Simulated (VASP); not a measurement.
Here is a VASP 6.6.1 calculation.

File INCAR:

```
SYSTEM = HoO3
PREC     = Accurate       ! precision mode
ENCUT    = 600            ! plane-wave cutoff, eV
EDIFF    = 1E-6           ! SCF threshold, eV
ISMEAR   = 0              ! smearing method
SIGMA    = 0.1            ! smearing width, eV
LREAL    = .False.        ! projectors in reciprocal space
LASPH    = .True.         ! aspherical terms in the spheres
NELM     = 200            ! most SCF steps
ALGO     = Normal         ! electronic algorithm
ISIF     = 2              ! what is computed and relaxed
LWAVE    = .False.        ! write WAVECAR
LCHARG   = .True.         ! write CHGCAR
GGA      = PE             ! functional
LELF     = .True.         ! ELF
LVHAR    = .True.       
NBANDS   = 22             ! bands
GGA_COMPAT= .False.      
LMAXMIX  = 6              ! l up to which the mixer works
```

The input KPOINTS:

```
Automatic mesh
0
Gamma
  6 6 2
  0 0 0
```

The input POSCAR:

```
HoO3
1.0
    3.9413359962     -0.0000000042      0.0000000000
   -1.9706679945      3.4132970997      0.0000000000
    0.0000000000      0.0000000000      4.3854065519
Ho O
1 3
Direct
    0.0000000000      0.0000000000      0.5000000000
    0.0000000000      0.0000000000      0.0000000000
    0.6666666667      0.3333333333      0.6687268787
    0.6666666667      0.3333333333      0.3312731213
```

Potentials or basis: VASP PAW PBE potentials, release 64 (Ho_3, O), 4f in core.

Command:

```sh
$ cat potpaw_PBE.64/Ho_3/POTCAR potpaw_PBE.64/O/POTCAR > POTCAR
$ mpirun -np 1 vasp_std > vasp.out
```

(1) Predict the pressure.

(2) Predict the band gap on the k mesh.

(3) Predict the largest force.

Results:

(1) 0.9 GPa.

(2) zero (an odd number of electrons rules out a gap without spin polarisation).

(3) 0.322 eV/Å.

Caveat: the k points lie up to 0.72 Å⁻¹ apart, too coarse for converged energies and pressures of a metal; spin-orbit coupling is left out, which moves the levels of the heavy elements; the 4f electrons are frozen in the core, so they carry no moment and show no levels; an odd number of electrons without spin polarisation forces a metal; a magnetic or distorted state may lie lower; the run has no spin polarisation.

Time and hardware: the PBE single point behind this (4 atoms in its input) took 15 s on one MPI rank of Intel Xeon 6975P-C (Granite Rapids). The host was shared, so the time is rough.
